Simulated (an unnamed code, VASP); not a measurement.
Two plane-wave programs on Gd

The input POSCAR:

```
Gd
1.0
    3.6395052102      0.0000000000      0.0000000000
   -1.8197526051      3.1519039692      0.0000000000
    0.0000000000      0.0000000000      5.9110370954
Gd
2
Direct
    0.3333333333      0.6666666667      0.2500000000
    0.6666666667      0.3333333333      0.7500000000
```

The input INCAR.step1:

```
SYSTEM = Gd
PREC = Accurate ; ENCUT = 520
ISMEAR = 1 ; SIGMA = 0.1
LREAL = .FALSE. ; LASPH = .TRUE.
NELM = 150 ; ISPIN = 2
MAGMOM = 7.588 7.588 ; LMAXMIX = 6
NBANDS = 29 ; GGA = PE
ALGO = Normal ; EDIFF = 1E-4
LWAVE = .TRUE. ; LCHARG = .FALSE.
```

Contents of INCAR.step2:

```
SYSTEM = Gd
PREC = Accurate ; ENCUT = 520
EDIFF = 1E-7 ; ISMEAR = 1
SIGMA = 0.1 ; LREAL = .FALSE.
LASPH = .TRUE. ; NELM = 150
ALGO = Normal ; ISIF = 2
LWAVE = .FALSE. ; LCHARG = .TRUE.
ISPIN = 2 ; MAGMOM = 7.588 7.588
LORBIT = 11 ; LMAXMIX = 6
METAGGA = R2SCAN ; LMIXTAU = .TRUE.
LELF = .TRUE. ; LVHAR = .TRUE.
NBANDS = 29 ; ISTART = 1
```

Contents of KPOINTS:

```
regular mesh
0
G
  10 10 6
  0 0 0
```

Input for the unnamed code:

```yaml
crystal:
  lattice:
    - [3.6395052102, 0.0, 0.0]
    - [-1.8197526051, 3.1519039692, 0.0]
    - [0.0, 0.0, 5.9110370954]
  atoms:
    - { symbol: Gd, position: [0.3333333333, 0.6666666667, 0.25], spin: 7.588 }
    - { symbol: Gd, position: [0.6666666667, 0.3333333333, 0.75], spin: 7.588 }
hamiltonian:
  xc: r2scan
  pseudopotentials:
    kind: paw
    paw:
      Gd: "pseudopotentials/Gd.paw"
basis:
  ecutwfc: 500
  fft_grid_basis: typed
kpoints:
  mp_grid: { grid: [10, 10, 6], shift: [0, 0, 0] }
magnetization:
  spin_polarized: true
scf:
  occupations: { method: methfessel_paxton, width: 0.1 }
  lower_state_search: "off"
output:
  stress: true
```

Alike in both runs: task single point; functional r2SCAN; k mesh 10 × 10 × 6; occupations methfessel-paxton of order 1, width 0.1 eV; collinear spin.

|  | VASP | unnamed code |
| --- | --- | --- |
| version | VASP 6.6.1 | unnamed code |
| potentials or method | VASP PAW PBE potentials, release 64 (Gd) | plane waves (500 eV) with PAW, scalar-relativistic |
| plane-wave cutoff (eV) | 520 | 500 |
| valence electrons in the cell | 36 | 36 |

|  | VASP | unnamed code | unnamed code less VASP |
| --- | --- | --- | --- |
| pressure (GPa) | -0.1 | 0.0 | +0.06 |
| net moment per atom (μB) | 7.94 | 7.95 | +0.006 |
| size of the moment on the site where the two differ most (μB) | 7.08 | 7.60 | +0.512 |

VASP's potentials were made for PBE, not for r2SCAN. Site moments also hang on the region over which each program counts them. The unnamed code's warnings: stability check not made.

Spin-orbit coupling is off throughout.

Run times:

|  | unnamed code | VASP |
| --- | --- | --- |
| wall time | 26 s | not given |
| run on | 2 threads | 1 core |
| processor | Arm Neoverse V2 | Intel Xeon 8259CL |
| launch command | `dft run input.yaml --threads 2 --pin off --max-ram 5120MiB --backend cpu --events-out ev --progress --plain --runs-dir out` | `mpirun -np 1 vasp_std > vasp.out` |

Each run was timed once on a shared host, so it is rough. A time includes anything else that the run computed. The unnamed code was a development build.
